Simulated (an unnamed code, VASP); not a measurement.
## Two plane-wave programs on Zn

```xyz
2
Lattice="2.6329 0.0000 0.0000 -1.3165 2.2802 0.0000 0.0000 0.0000 5.1179" Properties=species:S:1:pos:R:3 pbc="T T T"
Zn    0.0000    1.5201    1.2795
Zn    1.3165    0.7601    3.8384
```

Alike in both runs: functional PBE; k mesh 15 × 15 × 8; occupations fermi-dirac, width 0.15 eV; no spin polarisation.

The unnamed code relaxed the structure, and its values are those at the end. VASP's run is a single point on that final structure, the one shown.

|  | VASP | unnamed code |
| --- | --- | --- |
| version | VASP 6.6.1 | unnamed code |
| potentials or method | VASP PAW PBE potentials, release 64 (Zn) | scalar-relativistic, plane waves, PAW |
| plane-wave cutoff (eV) | 520 | 420 |
| valence electrons in the cell | 24 | 24 |

VASP gave:

| Item | Value |
| --- | --- |
| gap on the k mesh at the Fermi level (eV) | none |
| pressure (GPa) | 0.3 |

Problem. Estimate the unnamed code's values.

Solution. gap on the k mesh at the Fermi level (eV): none; pressure (GPa): 0.0.

A gap of «none» marks a metal or a gap that the smearing closes. With one functional, cell and mesh, what is left measures potentials, basis and numerics.

How long it took:

|  | unnamed code | VASP |
| --- | --- | --- |
| wall time | 4.5 s | not given |
| run on | 4 threads | 1 core |
| processor | Arm Neoverse V1 | Intel Xeon Platinum 8259CL (Skylake/Cascade Lake) |
| launch command | `dft run input.yaml --threads 4 --pin off --max-ram 10240MiB --backend cpu --events-out ev --progress --plain --runs-dir out` | `mpirun -np 1 vasp_std > vasp.out` |

Each time is that of a single run on a host shared with other jobs, which can slow it. The unnamed code's time covers its whole relaxation, of 4 steps. The unnamed code was a development build.
